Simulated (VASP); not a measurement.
A run of VASP 6.6.1 is set up as follows.

The input INCAR:

```
PREC = Accurate
ENCUT = 600
EDIFF = 1E-6
ISMEAR = 0
SIGMA = 0.02
LREAL = F
LASPH = T
NELM = 120
ALGO = Normal
ISIF = 2
LWAVE = F
LCHARG = F
GGA = PE
IVDW = 12
NBANDS = 25
GGA_COMPAT = F
```

Contents of KPOINTS:

```
Automatic mesh
0
Gamma
  10 10 4
```

File POSCAR:

```
SiO2
1.0
    2.6865908536     -0.0005119814     -0.0388468848
   -1.3426716334      2.3271735930      0.0279846047
   -1.1685866286     -0.8218730709      9.1920642732
Si O
2 4
Direct
    0.8319446768      0.4171060180      0.2493028120
    0.1680553232      0.5828939820      0.7506971880
    0.4334315969      0.7166630328      0.1495940484
    0.2305127702      0.1175572208      0.3490641777
    0.5665684031      0.2833369672      0.8504059516
    0.7694872298      0.8824427792      0.6509358223
```

Potentials or basis: VASP PAW PBE potentials, release 64 (Si, O).

Launch:

```console
$ cat potpaw_PBE.64/Si/POTCAR potpaw_PBE.64/O/POTCAR > POTCAR
$ mpirun -np 1 vasp_std > vasp.out
```

What does it give for the dispersion energy per atom?

-0.187 eV.

Predict the pressure.

0.2 GPa.

Stress tensor (GPa, compression positive):
```
 0.55  0.00 -0.04
 0.00  0.55  0.01
-0.04  0.01 -0.38
```

Run time: the PBE+D3(BJ) single point behind this (6 atoms in its input) took 6.4 min on one MPI rank of virtual AMD Turin. The host was shared, so the time is rough.
